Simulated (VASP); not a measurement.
A run of VASP 6.6.1 is set up as follows.

File INCAR:

```
SYSTEM = CdTe
PREC     = Accurate       ! precision mode
ENCUT    = 500            ! plane-wave cutoff, eV
EDIFF    = 1E-8           ! SCF threshold, eV
ISMEAR   = 0              ! smearing method
SIGMA    = 0.01           ! smearing width, eV
LREAL    = .FALSE.        ! projectors in reciprocal space
LASPH    = .TRUE.         ! aspherical terms in the spheres
NELM     = 120            ! most SCF steps
ALGO     = Normal         ! electronic algorithm
ISIF     = 2              ! what is computed and relaxed
LWAVE    = .FALSE.        ! write WAVECAR
LCHARG   = .FALSE.        ! write CHGCAR
GGA      = PE             ! functional
IVDW     = 12             ! dispersion correction
NBANDS   = 16             ! bands
IBRION   = 6              ! ionic algorithm
NFREE    = 2            
POTIM    = 0.015          ! step
NSW      = 1              ! ionic steps
GGA_COMPAT= .FALSE.
```

The input KPOINTS:

```
regular mesh
0
G
  8 8 8
  0 0 0
```

File POSCAR:

```
CdTe
1.0
    0.0000000000      3.2583012079      3.2583012079
    3.2583012079      0.0000000000      3.2583012079
    3.2583012079      3.2583012079      0.0000000000
Cd Te
1 1
Direct
    0.0000000000      0.0000000000      0.0000000000
    0.2500000000      0.2500000000      0.2500000000
```

Potentials or basis: VASP PAW PBE potentials, release 64 (Cd, Te).

Launch:

```sh
$ cat potpaw_PBE.64/Cd/POTCAR potpaw_PBE.64/Te/POTCAR > POTCAR
$ mpirun -np 1 vasp_std > vasp.out
```

Estimate the highest phonon frequency at Γ, LO-TO splitting left out.

142 cm⁻¹.

What does it give for the dispersion energy per atom?

-0.335 eV.

Phonon frequencies in cm⁻¹ (negative: imaginary):
```csv
q point,frequencies
"(0.000, 0.000, 0.000)",0 0 0 142 142 142
```

The PBE+D3(BJ) phonon run behind this needed 4.1 min on one MPI rank of Intel Xeon 8481C. The host was shared, so the time is rough.
